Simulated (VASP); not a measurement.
A run of VASP 6.6.1:

The input INCAR:

```
SYSTEM = BaZrO3
PREC = Accurate
ENCUT = 1340
EDIFF = 1E-6
ISMEAR = -1
SIGMA = 0.05
LREAL = .FALSE.
LASPH = .TRUE.
NELM = 120
ALGO = Normal
ISIF = 2
LWAVE = .FALSE.
LCHARG = .FALSE.
GGA = PE
NBANDS = 28
GGA_COMPAT = .FALSE.
```

Contents of KPOINTS:

```
regular mesh
0
G
  6 6 6
  0 0 0
```

The input POSCAR:

```
BaZrO3
1.0
    4.1837776461      0.0000000000      0.0000000000
    0.0000000000      4.1837776461      0.0000000000
    0.0000000000      0.0000000000      4.1837776461
Ba Zr O
1 1 3
Direct
    0.0000000000      0.0000000000      0.0000000000
    0.5000000000      0.5000000000      0.5000000000
    0.5000000000      0.5000000000      0.0000000000
    0.5000000000      0.0000000000      0.5000000000
    0.0000000000      0.5000000000      0.5000000000
```

Potentials or basis: VASP PAW PBE potentials, release 64 (Ba_sv, Zr_sv, O_h).

Launch:

```bash
$ cat potpaw_PBE.64/Ba_sv/POTCAR potpaw_PBE.64/Zr_sv/POTCAR potpaw_PBE.64/O_h/POTCAR > POTCAR
$ mpirun -np 1 vasp_std > vasp.out
```

Hardware: 1 thread of AMD EPYC 7R13 Processor (Zen 3), on a shared host.

**Question.** Estimate the wall time of this run.

**Answer.** Run time: 2.1 min on 1 thread of AMD EPYC 7R13 Processor (Zen 3) (shared host), peak memory 0.43 GiB. Counts: scf iterations 15, k points 20.
